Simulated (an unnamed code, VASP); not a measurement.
# CdS in VASP and in the unnamed code

```
CELL_PARAMETERS angstrom
4.16884 0.00000 0.00000
-2.08442 3.61032 0.00000
0.00000 0.00000 6.77962
ATOMIC_POSITIONS crystal
Cd 0.66667 0.33333 0.50022
Cd 0.33333 0.66667 0.00022
S 0.66667 0.33333 0.87678
S 0.33333 0.66667 0.37678
```

Alike in both runs: task relaxation of cell and atoms; functional r2SCAN; k mesh 9 × 9 × 4; occupations gaussian, width 0.02 eV; no spin polarisation.

```csv
,VASP,unnamed code
version,VASP 6.6.1,unnamed code
potentials or method,"VASP PAW PBE potentials, release 64 (Cd, S)","scalar-relativistic, plane waves, PAW"
plane-wave cutoff (eV),600,500
valence electrons in the cell,36,52
```

The unnamed code gave:

| Property | Result |
| --- | --- |
| gap on the k mesh at the Fermi level, each at its own relaxed structure (eV) | 1.63 |
| relaxed volume (Å³/atom) | 25.39 |
| relaxed length of the cell vector where the two differ most in proportion (Å) | 6.766 |

Problem. What did VASP give for the same quantities?

Solution. gap on the k mesh at the Fermi level, each at its own relaxed structure (eV): 1.61; relaxed volume (Å³/atom): 25.51; relaxed length of the cell vector where the two differ most in proportion (Å): 6.780.

VASP's potentials were made for PBE, not for r2SCAN. VASP's potentials hold 36 valence electrons a cell and the unnamed code's 52, so a difference there can come from the potentials and not from the codes.

Noted on VASP's run: the relaxation stopped at its first step, so nothing moved.
